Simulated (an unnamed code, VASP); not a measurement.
Al: VASP beside the unnamed code

File INCAR:

```
SYSTEM = Al
PREC     = Accurate       ! precision mode
ENCUT    = 500            ! plane-wave cutoff, eV
EDIFF    = 1E-6           ! SCF threshold, eV
ISMEAR   = 0              ! smearing method
SIGMA    = 0.15           ! smearing width, eV
LREAL    = .False.        ! projectors in reciprocal space
LASPH    = .True.         ! aspherical terms in the spheres
NELM     = 120            ! most SCF steps
ALGO     = Normal         ! electronic algorithm
ISIF     = 2              ! what is computed and relaxed
LWAVE    = .False.        ! write WAVECAR
LCHARG   = .False.        ! write CHGCAR
GGA      = PS             ! functional
NBANDS   = 22             ! bands
GGA_COMPAT= .False.
```

The input KPOINTS:

```
Automatic mesh
0
Gamma
  21 13 6
  0 0 0
```

The input POSCAR:

```
Al
1.0
   -1.6064390039      1.6064390039     -1.6064390039
   -3.2128780077     -3.2128780077      0.0000000000
   -5.6225365136      5.6225365136      7.2289755174
Al
8
Direct
    0.5937500000      0.5000000000      0.0625000000
   -0.4687500000      0.0000000000      0.9375000000
    0.7187500000      0.5000000000      0.3125000000
    0.1562500000      0.0000000000      0.1875000000
   -0.1562500000      0.5000000000      0.5625000000
    0.2812500000      0.0000000000      0.4375000000
   -0.0312500000      0.5000000000      0.8125000000
    0.4062500000      0.0000000000      0.6875000000
```

Input for the unnamed code:

```yaml
crystal:
  lattice:
    - [-1.6064390039, 1.6064390039, -1.6064390039]
    - [-3.2128780077, -3.2128780077, 0.0]
    - [-5.6225365136, 5.6225365136, 7.2289755174]
  atoms:
    - { symbol: Al, position: [0.59375, 0.5, 0.0625] }
    - { symbol: Al, position: [-0.46875, 0.0, 0.9375] }
    - { symbol: Al, position: [0.71875, 0.5, 0.3125] }
    - { symbol: Al, position: [0.15625, 0.0, 0.1875] }
    - { symbol: Al, position: [-0.15625, 0.5, 0.5625] }
    - { symbol: Al, position: [0.28125, 0.0, 0.4375] }
    - { symbol: Al, position: [-0.03125, 0.5, 0.8125] }
    - { symbol: Al, position: [0.40625, 0.0, 0.6875] }
basis:
  ecutwfc: 420
kpoints:
  mp_grid: { grid: [21, 13, 6] }
hamiltonian:
  xc: pbesol
scf:
  occupations: { method: gaussian, width: 0.15 }
output:
  forces: true
  stress: true
  eigenvalues: true
```

Alike in both runs: task single point; functional PBEsol; k mesh 21 × 13 × 6; occupations gaussian, width 0.15 eV; no spin polarisation.

|  | VASP | unnamed code |
| --- | --- | --- |
| version | VASP 6.6.1 | unnamed code |
| potentials or method | VASP PAW PBE potentials, release 64 (Al) | scalar-relativistic, plane waves, PAW |
| plane-wave cutoff (eV) | 500 | 420 |
| valence electrons in the cell | 24 | 24 |

```tsv
	VASP	unnamed code	unnamed code less VASP
gap on the k mesh at the Fermi level (eV)	none	none	-
pressure (GPa)	1.0	0.9	-0.07
traceless stress, the component that is largest in VASP (GPa)	0.84	0.83	-0.006
rms of the force components (eV/Å)	0.181	0.180	-0.0012
```

VASP's potentials were made for PBE, not for PBEsol. Atom by atom the forces differ by 0.001 eV/Å (rms over components). A gap of «none» marks a metal or a gap that the smearing closes. With one functional, cell and mesh, what is left measures potentials, basis and numerics.

Time and hardware:

|  | VASP | unnamed code |
| --- | --- | --- |
| wall time | not given | 9.2 s |
| run on | 1 core | 2 threads |
| processor | Intel Xeon 6975P-C (Granite Rapids) | AMD EPYC 9R45 (Zen 5) |
| launch command | `mpirun -np 1 vasp_std > vasp.out` | `dft run input.yaml --threads 2 --pin off --max-ram 5120MiB --backend cpu --events-out ev --progress --plain --runs-dir out` |

Each run was timed once on a shared host, so it is rough. A run may also have computed things that aren't shown. The unnamed code was a development build. These times show the scale of the cost.
